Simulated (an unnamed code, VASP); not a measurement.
# HfTeSe5: VASP beside the unnamed code

```
CELL_PARAMETERS angstrom
4.05453 2.34088 3.66255
-4.05453 2.34088 3.66255
0.00000 -4.68176 3.66255
ATOMIC_POSITIONS crystal
Hf 0.00000 0.00000 0.00000
Te 0.50000 0.50000 0.50000
Se 0.00000 0.00000 0.50000
Se 0.50000 0.00000 0.00000
Se 0.00000 0.50000 0.00000
Se 0.26356 0.26356 0.26356
Se 0.73644 0.73644 0.73644
```

Alike in both runs: functional PBE; k mesh 2 × 2 × 2; occupations gaussian, width 0.15 eV; no spin polarisation.

The unnamed code relaxed the structure, and its values are those at the end. VASP's run is a single point on that final structure, the one shown.

```csv
,VASP,unnamed code
version,VASP 6.6.1,unnamed code
potentials or method,"VASP PAW PBE potentials, release 64 (Hf_pv, Te, Se)","scalar-relativistic, plane waves, PAW"
plane-wave cutoff (eV),500,420
valence electrons in the cell,46,122
```

The unnamed code gave:

```
gap on the k mesh at the Fermi level (eV) : none
pressure (GPa)                            : 0.0
rms of the force components (eV/Å)        : 0.011
```

**Question.** What did VASP give for the same quantities?

**Answer.** gap on the k mesh at the Fermi level (eV): none; pressure (GPa): -0.1; rms of the force components (eV/Å): 0.018.

A gap of «none» marks a metal or a gap that the smearing closes. VASP's potentials hold 46 valence electrons a cell and the unnamed code's 122, so a difference there can come from the potentials and not from the codes.

The k mesh is coarse, so the values compare programs but aren't converged. Neither program's run includes spin-orbit coupling.

How long it took:

|  | VASP | unnamed code |
| --- | --- | --- |
| wall time | not given | 43 s |
| run on | 1 core | 1 thread |
| processor | Intel Xeon Platinum 8259CL (Skylake/Cascade Lake) | Intel Xeon Platinum 8259CL (Skylake/Cascade Lake) |
| launch command | `mpirun -np 1 vasp_std > vasp.out` | `dft run input.yaml --threads 1 --pin off --max-ram 2560MiB --backend cpu --events-out ev --progress --plain --runs-dir out` |

Each run was timed once on a shared host, so it is rough. The unnamed code's time covers its whole relaxation, of 9 steps. The unnamed code was a development build. These times show the scale of the cost.
